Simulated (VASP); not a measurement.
A run of VASP 6.6.1 is set up as follows.

Contents of INCAR:

```
ALGO = Normal
EDIFF = 1E-6
ENCUT = 600
GGA = PE
GGA_COMPAT = F
ISIF = 2
ISMEAR = 0
LASPH = T
LCHARG = F
LREAL = F
LWAVE = F
NBANDS = 26
NELM = 120
PREC = Accurate
SIGMA = 0.15
```

The input KPOINTS:

```
k-points
0
Gamma
  5 5 2
```

The input POSCAR:

```
Nb2SiO
1.0
    2.8182110301      0.0000000000      0.0000000000
    0.0000000000      2.8182110301      0.0000000000
    0.0000000000      0.0000000000      6.6183775830
Nb Si O
2 1 1
Direct
    0.5000000000      0.5000000000      0.2201279068
    0.5000000000      0.5000000000      0.7798720932
    0.0000000000      0.0000000000      0.5000000000
    0.0000000000      0.0000000000      0.0000000000
```

Potentials or basis: VASP PAW PBE potentials, release 64 (Nb_sv, Si, O).

Launch:

```bash
$ cat potpaw_PBE.64/Nb_sv/POTCAR potpaw_PBE.64/Si/POTCAR potpaw_PBE.64/O/POTCAR > POTCAR
$ mpirun -np 1 vasp_std > vasp.out
```

(1) Predict the largest force.

(2) Estimate the band gap on the k mesh.

(3) What does it give for the pressure?

Answers

(1) 0.042 eV/Å.

(2) zero (bands 18 and 19 overlap by 1.33 eV).

(3) -0.4 GPa.

Caveat: the k points lie up to 0.47 Å⁻¹ apart, too coarse for converged energies and pressures of a metal.

The PBE single point behind this (4 atoms in its input) took 17 s of wall time on one MPI rank of Intel Xeon 8481C. The host was shared, so the time is rough.
